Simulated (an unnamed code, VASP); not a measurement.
## B4Ru in VASP and in the unnamed code

INCAR

```
ALGO     = Normal         # electronic algorithm
EDIFF    = 1E-7           # SCF threshold, eV
EDIFFG   = -0.04          # ionic threshold
ENCUT    = 600            # plane-wave cutoff, eV
GGA      = PE             # functional
IBRION   = 2              # ionic algorithm
ISIF     = 3              # what is computed and relaxed
ISMEAR   = 0              # smearing method
LASPH    = T              # aspherical terms in the spheres
LCHARG   = F              # write CHGCAR
LREAL    = F              # projectors in reciprocal space
LWAVE    = F              # write WAVECAR
NELM     = 80             # most SCF steps
NSW      = 90             # ionic steps
PREC     = Accurate       # precision mode
SIGMA    = 0.1            # smearing width, eV
```

KPOINTS

```
k-points
0
Gamma
  6 6 6
```

POSCAR

```
B4Ru
1.0
    3.6417311300      0.0000000000      0.0000000000
    0.0000000000      3.6417311300      0.0000000000
    0.0000000000      0.0000000000      3.6417311300
B Ru
4 1
Direct
    0.2500000000      0.2500000000      0.2500000000
    0.7500000000      0.7500000000      0.2500000000
    0.2500000000      0.7500000000      0.7500000000
    0.7500000000      0.2500000000      0.7500000000
    0.0000000000      0.0000000000      0.0000000000
```

Input for the unnamed code:

```yaml
crystal:
  lattice:
    - [3.64173113, 0.0, 0.0]
    - [0.0, 3.64173113, 0.0]
    - [0.0, 0.0, 3.64173113]
  atoms:
    - { symbol: B, position: [0.25, 0.25, 0.25] }
    - { symbol: B, position: [0.75, 0.75, 0.25] }
    - { symbol: B, position: [0.25, 0.75, 0.75] }
    - { symbol: B, position: [0.75, 0.25, 0.75] }
    - { symbol: Ru, position: [0.0, 0.0, 0.0] }
basis:
  ecutwfc: 420
kpoints:
  mp_grid: { grid: [6, 6, 6] }
hamiltonian:
  xc: pbe
scf:
  occupations: { method: gaussian, width: 0.1 }
  lower_state_search: "off"
output:
  forces: true
  stress: true
  eigenvalues: true
relax:
  adjacent_minimum: "off"
  f_tol: 0.04
  max_steps: 70
  cell: { stress_tol: 0.4 }
```

Change from the starting cell: species swapped into the SnI4 type (P-43m, No. 215).

Alike in both runs: task relaxation of cell and atoms; functional PBE; k mesh 6 × 6 × 6; occupations gaussian, width 0.1 eV; no spin polarisation.

|  | VASP | unnamed code |
| --- | --- | --- |
| version | VASP 6.6.1 | unnamed code |
| potentials or method | VASP PAW PBE potentials, release 64 (B, Ru_pv) | scalar-relativistic, plane waves, PAW |
| plane-wave cutoff (eV) | 600 | 420 |
| valence electrons in the cell | 26 | 28 |

|  | VASP | unnamed code | unnamed code less VASP |
| --- | --- | --- | --- |
| gap on the k mesh at the Fermi level, each at its own relaxed structure (eV) | none | none | - |
| relaxed volume (Å³/atom) | 9.50 | 9.48 | -0.016 |
| relaxed length of the cell vector where the two differ most in proportion (Å) | 3.622 | 3.619 | -0.0021 |

A gap of «none» marks a metal or a gap that the smearing closes. VASP's potentials hold 26 valence electrons a cell and the unnamed code's 28, so a difference there can come from the potentials and not from the codes.

Time and hardware:

|  | VASP | unnamed code |
| --- | --- | --- |
| wall time | not given | 36 s |
| run on | 1 core | 1 thread |
| processor | Intel Xeon Platinum 8488C (Sapphire Rapids) | Intel Xeon at 2.5 GHz (Skylake/Cascade Lake) |
| launch command | `mpirun -np 1 vasp_std > vasp.out` | `dft run input.yaml --threads 1 --pin off --max-ram 2560MiB --backend cpu --events-out ev --progress --plain --runs-dir out` |

Each time is that of a single run on a host shared with other jobs, which can slow it. The unnamed code's time covers its whole relaxation, of 7 steps. The unnamed code was a development build. These times show the scale of the cost.
